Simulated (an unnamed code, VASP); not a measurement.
# GaN: VASP beside the unnamed code

The input POSCAR:

```
GaN
1.0
    3.2154448851      0.0000000000      0.0000000000
   -1.6077224425      2.7846569550      0.0000000000
    0.0000000000      0.0000000000     22.7800000000
Ga N
1 1
Direct
    0.3333333333      0.6666666667      0.3316305752
    0.6666666667      0.3333333333      0.3315914014
```

The input INCAR.step1:

```
ALGO     = Normal         # electronic algorithm
DIPOL    = 0.5 0.5 0.332
EDIFF    = 1E-5           # SCF threshold, eV
ENCUT    = 520            # plane-wave cutoff, eV
GGA      = PE             # functional
GGA_COMPAT= False        
IDIPOL   = 3            
ISIF     = 2              # what is computed and relaxed
ISMEAR   = 0              # smearing method
LASPH    = True           # aspherical terms in the spheres
LCHARG   = False          # write CHGCAR
LDIPOL   = True         
LREAL    = False          # projectors in reciprocal space
LWAVE    = True           # write WAVECAR
NBANDS   = 16             # bands
NELM     = 120            # most SCF steps
NELMDL   = -8           
PREC     = Accurate       # precision mode
SIGMA    = 0.04           # smearing width, eV
```

Contents of INCAR.step2:

```
ALGO     = Normal         # electronic algorithm
DIPOL    = 0.5 0.5 0.332
EDIFF    = 1E-6           # SCF threshold, eV
ENCUT    = 520            # plane-wave cutoff, eV
GGA      = PE             # functional
GGA_COMPAT= False        
HFSCREEN = 0.2079         # screening, 1/A
IDIPOL   = 3            
ISIF     = 2              # what is computed and relaxed
ISMEAR   = 0              # smearing method
ISTART   = 1            
LASPH    = True           # aspherical terms in the spheres
LCHARG   = False          # write CHGCAR
LDIPOL   = True         
LHFCALC  = True           # exact exchange
LREAL    = False          # projectors in reciprocal space
LWAVE    = False          # write WAVECAR
NBANDS   = 16             # bands
NELM     = 120            # most SCF steps
PREC     = Accurate       # precision mode
PRECFOCK = Normal       
SIGMA    = 0.04           # smearing width, eV
```

File KPOINTS:

```
k-points
0
Gamma
  6 6 1
```

Input for the unnamed code:

```yaml
crystal:
  lattice:
    - [3.2154448851, 0.0, 0.0]
    - [-1.6077224425, 2.784656955, 0.0]
    - [0.0, 0.0, 22.78]
  atoms:
    - { symbol: Ga, position: [0.3333333333, 0.6666666667, 0.3316305752] }
    - { symbol: "N", position: [0.6666666667, 0.3333333333, 0.3315914014] }
basis:
  ecutwfc: 420
kpoints:
  mp_grid: { grid: [6, 6, 1] }
hamiltonian:
  xc: hse06
  pseudopotentials: { kind: paw, paw: { folder: soft_1 } }
scf:
  occupations: { method: gaussian, width: 0.04 }
  n_extra_bands: 6
  max_iter: 160
output:
  eigenvalues: true
  write_density: true
  write_potential: true
  elf: true
  volumetric_format: npy
efield:
  axis: 3
  dipole_correction: true
```

Alike in both runs: task single point; functional HSE06; k mesh 6 × 6 × 1; occupations gaussian, width 0.04 eV; no spin polarisation.

```csv
,VASP,unnamed code
version,VASP 6.6.1,unnamed code
potentials or method,"VASP PAW PBE potentials, release 64 (Ga_d, N)","scalar-relativistic, plane waves, PAW"
plane-wave cutoff (eV),520,420
valence electrons in the cell,18,18
```

VASP gave:

| Quantity | Value |
| --- | --- |
| gap on the k mesh at the Fermi level (eV) | 3.40 |
| least direct gap on the mesh (eV) | 3.66 |

Task: What did the unnamed code give for the same quantities?

Result: gap on the k mesh at the Fermi level (eV): 3.39; least direct gap on the mesh (eV): 3.65.

The functional is the same, so the differences come from potentials, cutoffs and numerics. The unnamed code's warnings: xc potential rough in thin density.

Run times:

|  | VASP | unnamed code |
| --- | --- | --- |
| wall time | not given | 33 s |
| run on | 1 core | 2 threads |
| processor | virtual AMD Turin | AMD EPYC 7R43 (Zen 3) |
| launch command | `mpirun -np 1 vasp_std > vasp.out` | `dft run input.yaml --threads 2 --pin off --max-ram 5120MiB --backend cpu --events-out ev --progress --plain --runs-dir out` |

Each time is that of a single run on a host shared with other jobs, which can slow it. A time includes anything else that the run computed. The unnamed code was a development build.
